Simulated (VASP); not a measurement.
Runs of VASP 6.6.1 on Sc. The structure is that of space group I4/mmm (No. 139), or close to it. The cells are those of the table. 

```csv
cell,gap on the mesh (eV),pressure (GPa)
"a = 3.281, b = 3.281, c = 3.083 Å, angles 62.0, 62.0, 56.0°, 1 atom",none,4.3
"a = 3.214, b = 3.214, c = 3.083 Å, angles 61.3, 61.3, 57.3°, 1 atom",none,7.0
"a = 3.085, b = 3.085, c = 3.211 Å, angles 58.6, 58.6, 62.7°, 1 atom",none,10.1
"a = 3.147, b = 3.147, c = 3.211 Å, angles 59.3, 59.3, 61.3°, 1 atom",none,7.0
"a = 3.153, b = 3.153, c = 3.339 Å, angles 58.0, 58.0, 64.0°, 1 atom",none,(a)
```

Alike in all rows: task single point; level r2SCAN; potentials or basis VASP PAW PBE potentials, release 64 (Sc_sv); no spin polarisation; k mesh 18 × 18 × 18; cutoff (eV) 520; smearing gaussian 0.15 eV.

**Question.** Fill in the values left out.

**Answer.** (a) 4.5.

Caveats: the cell stands under pressure; the PAW data sets were made with another functional, which shifts forces and pressure a little.

A gap of «none» marks levels without a gap at the run's occupations.

Time and hardware: 5 timed runs behind this (r2SCAN single point) needed 3.1 to 5.9 min of wall time each (median 5 min), on one MPI rank of Intel Xeon Platinum 8488C (Sapphire Rapids). Launch command: `mpirun -np 1 vasp_std > vasp.out`. The hosts were shared, so the times are rough.
